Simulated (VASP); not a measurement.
A run of VASP 6.6.1 is set up as follows.

Contents of INCAR:

```
SYSTEM = C
PREC = Accurate
ENCUT = 520
EDIFF = 1E-6
ISMEAR = 0
SIGMA = 0.05
LREAL = .False.
LASPH = .True.
NELM = 120
ALGO = Normal
ISIF = 2
LWAVE = .False.
LCHARG = .True.
LDIPOL = .True.
IDIPOL = 3
DIPOL = 0.5 0.5 0.500
GGA = PE
LELF = .True.
LVHAR = .True.
LVACPOTAV = .True.
NBANDS = 16
GGA_COMPAT = .False.
NELMDL = -8
```

KPOINTS

```
Automatic mesh
0
Gamma
  15 15 1
  0 0 0
```

File POSCAR:

```
C
1.0
    2.4653353950      0.0000000000      0.0000000000
    1.2326676980      2.1350430810      0.0000000000
    0.0000000000      0.0000000000     12.3936036980
C
4
Direct
    0.0000000000      0.0000000000      0.3630905191
    0.6666666667      0.6666666667      0.3631322712
    0.6666666667      0.6666666667      0.6368567321
    0.3333333333      0.3333333333      0.6369094809
```

Potentials or basis: VASP PAW PBE potentials, release 64 (C).

Launch:

```console
$ cat potpaw_PBE.64/C/POTCAR > POTCAR
$ mpirun -np 1 vasp_std > vasp.out
```

Q: What does it give for the band gap on the k mesh?

A: Zero (filled and empty bands touch).

Q: What does it give for the largest force?

A: 0.050 eV/Å.

Forces in eV/Å, atoms in the order of the input:
```
C    0.000  0.000 -0.050
C    0.000  0.000 -0.048
C    0.000  0.000  0.050
C    0.000  0.000  0.047
```

Run time: the PBE single point behind this (4 atoms in its input) took 31 s of wall time on one MPI rank of Intel Xeon 8481C. The host was shared with other jobs.
